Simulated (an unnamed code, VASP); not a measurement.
One calculation of Ga2BSb3, two programs

The input INCAR:

```
SYSTEM = Ga2BSb3
PREC     = Accurate       ! precision mode
ENCUT    = 560            ! plane-wave cutoff, eV
EDIFF    = 1E-7           ! SCF threshold, eV
ISMEAR   = 0              ! smearing method
SIGMA    = 0.1            ! smearing width, eV
LREAL    = .FALSE.        ! projectors in reciprocal space
LASPH    = .TRUE.         ! aspherical terms in the spheres
NELM     = 120            ! most SCF steps
ALGO     = Normal         ! electronic algorithm
ISIF     = 3              ! what is computed and relaxed
LWAVE    = .FALSE.        ! write WAVECAR
LCHARG   = .FALSE.        ! write CHGCAR
GGA      = PE             ! functional
IBRION   = 2              ! ionic algorithm
NSW      = 90             ! ionic steps
EDIFFG   = -0.04          ! ionic threshold
GGA_COMPAT= .FALSE.      
NELMIN   = 4
```

The input KPOINTS:

```
Automatic mesh
0
G
  4 4 2
  0 0 0
```

Contents of POSCAR:

```
Ga2BSb3
1.0
    4.0828762900      0.0000000000      0.0000000000
    0.0000000000      4.0828762900      0.0000000000
    0.0000000000      0.0000000000      8.4511006600
Ga B Sb
2 1 3
Direct
    0.0000000000      0.5000000000      0.0000000000
    0.5000000000      0.0000000000      0.0000000000
    0.5000000000      0.5000000000      0.5000000000
    0.0000000000      0.0000000000      0.8348444100
    0.0000000000      0.0000000000      0.1651555900
    0.5000000000      0.5000000000      0.0000000000
```

Input for the unnamed code:

```yaml
crystal:
  lattice:
    - [4.08287629, 0.0, 0.0]
    - [0.0, 4.08287629, 0.0]
    - [0.0, 0.0, 8.45110066]
  atoms:
    - { symbol: Ga, position: [0.0, 0.5, 0.0] }
    - { symbol: Ga, position: [0.5, 0.0, 0.0] }
    - { symbol: B, position: [0.5, 0.5, 0.5] }
    - { symbol: Sb, position: [0.0, 0.0, 0.83484441] }
    - { symbol: Sb, position: [0.0, 0.0, 0.16515559] }
    - { symbol: Sb, position: [0.5, 0.5, 0.0] }
basis:
  ecutwfc: 420
kpoints:
  mp_grid: { grid: [4, 4, 2] }
hamiltonian:
  xc: pbe
scf:
  occupations: { method: gaussian, width: 0.1 }
  lower_state_search: "off"
output:
  forces: true
  stress: true
  eigenvalues: true
relax:
  adjacent_minimum: "off"
  f_tol: 0.04
  max_steps: 70
  cell: { stress_tol: 0.4 }
```

Alike in both runs: task relaxation of cell and atoms; functional PBE; k mesh 4 × 4 × 2; occupations gaussian, width 0.1 eV; no spin polarisation.

|  | VASP | unnamed code |
| --- | --- | --- |
| version | VASP 6.6.1 | unnamed code |
| potentials or method | VASP PAW PBE potentials, release 64 (Ga_d, B, Sb_d_GW) | scalar-relativistic, plane waves, PAW |
| plane-wave cutoff (eV) | 560 | 420 |
| valence electrons in the cell | 74 | 74 |

|  | VASP | unnamed code | unnamed code less VASP |
| --- | --- | --- | --- |
| gap on the k mesh at the Fermi level, each at its own relaxed structure (eV) | none | none | - |
| relaxed volume (Å³/atom) | 30.59 | 33.18 | +2.584 |
| relaxed length of the cell vector where the two differ most in proportion (Å) | 6.017 | 6.295 | +0.2781 |

A gap of «none» marks a metal or a gap that the smearing closes. One of these differences is far larger than is usual between the two programs; its cause wasn't traced.

The k mesh is coarse, so the values compare programs but aren't converged. Spin-orbit coupling is off throughout. Noted on VASP's run: the volume moved by over 15 %.

Run times:

- unnamed code: 251 s of wall time on 1 thread of an Intel Xeon at 2.7 GHz, started by `dft run input.yaml --threads 1 --pin off --max-ram 2560MiB --backend cpu --events-out ev --progress --plain --runs-dir out`.

Each run was timed once on a shared host, so it is rough. The unnamed code's time covers its whole relaxation, of 31 steps. The unnamed code was a development build. These times show the scale of the cost.
